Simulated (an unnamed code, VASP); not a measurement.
## In2GaN3 in VASP and in the unnamed code

POSCAR

```
In2GaN3
1.0
   -1.7343029959      1.7343029959      7.4458551287
    1.7343029959     -1.7343029959      7.4458551287
    1.7343029959      1.7343029959     -7.4458551287
Ga N In
1 3 2
Direct
    0.0000000000      0.0000000000      0.0000000000
    0.4296274191      0.9296274191      0.5000000000
    0.7500000000      0.2500000000      0.5000000000
    0.0703725809      0.5703725809      0.5000000000
    0.3395418763      0.3395418763      0.0000000000
    0.6604581237      0.6604581237      0.0000000000
```

INCAR.step1

```
SYSTEM = In2GaN3
PREC = Accurate
ENCUT = 520
ISMEAR = -1
SIGMA = 0.02
LREAL = .FALSE.
LASPH = .TRUE.
NELM = 60
NBANDS = 36
GGA = PE
ALGO = Normal
EDIFF = 1E-4
LWAVE = .TRUE.
LCHARG = .FALSE.
```

INCAR.step2

```
SYSTEM = In2GaN3
PREC = Accurate
ENCUT = 520
EDIFF = 1E-6
ISMEAR = -1
SIGMA = 0.02
LREAL = .FALSE.
LASPH = .TRUE.
NELM = 60
ALGO = Normal
ISIF = 2
LWAVE = .FALSE.
LCHARG = .FALSE.
METAGGA = R2SCAN
LMIXTAU = .TRUE.
NBANDS = 36
ISTART = 1
```

KPOINTS

```
regular mesh
0
G
  8 8 8
  0 0 0
```

Input for the unnamed code:

```yaml
crystal:
  lattice:
    - [-1.7343029959, 1.7343029959, 7.4458551287]
    - [1.7343029959, -1.7343029959, 7.4458551287]
    - [1.7343029959, 1.7343029959, -7.4458551287]
  atoms:
    - { symbol: Ga, position: [0.0, 0.0, 0.0] }
    - { symbol: "N", position: [0.4296274191, 0.9296274191, 0.5] }
    - { symbol: In, position: [0.3395418763, 0.3395418763, 0.0] }
    - { symbol: "N", position: [0.75, 0.25, 0.5] }
    - { symbol: In, position: [0.6604581237, 0.6604581237, 0.0] }
    - { symbol: "N", position: [0.0703725809, 0.5703725809, 0.5] }
kpoints:
  mp_grid: { grid: [8, 8, 8] }
hamiltonian:
  xc: r2scan
scf:
  occupations: { method: fermi_dirac, width: 0.02 }
  n_extra_bands: 5
output:
  forces: true
  stress: true
  eigenvalues: true
```

Alike in both runs: task single point; functional r2SCAN; k mesh 8 × 8 × 8; occupations fermi-dirac, width 0.02 eV; no spin polarisation.

```csv
,VASP,unnamed code
version,VASP 6.6.1,unnamed code
potentials or method,"VASP PAW PBE potentials, release 64 (Ga_d, N, In_d)","plane waves, PAW"
plane-wave cutoff (eV),520,500
valence electrons in the cell,54,54
```

```csv
,VASP,unnamed code,unnamed code less VASP
pressure (GPa),-7.5,-8.0,-0.47
rms of the force components (eV/Å),0.033,0.028,-0.0047
```

VASP's potentials were made for PBE, not for r2SCAN.

Run times:

|  | VASP | unnamed code |
| --- | --- | --- |
| wall time | not given | 18 s |
| run on | 1 core | 2 threads |
| processor | Intel Xeon 6975P-C (Granite Rapids) | Arm Neoverse V2 |
| launch command | `mpirun -np 1 vasp_std > vasp.out` | `dft run input.yaml --threads 2 --pin off --max-ram 3686MiB --backend cpu --events-out ev --progress --plain --runs-dir out` |

Each run was timed once on a host shared with other jobs, which can slow it. A run may also have computed things that aren't shown. The unnamed code was a development build. These times show the scale of the cost.
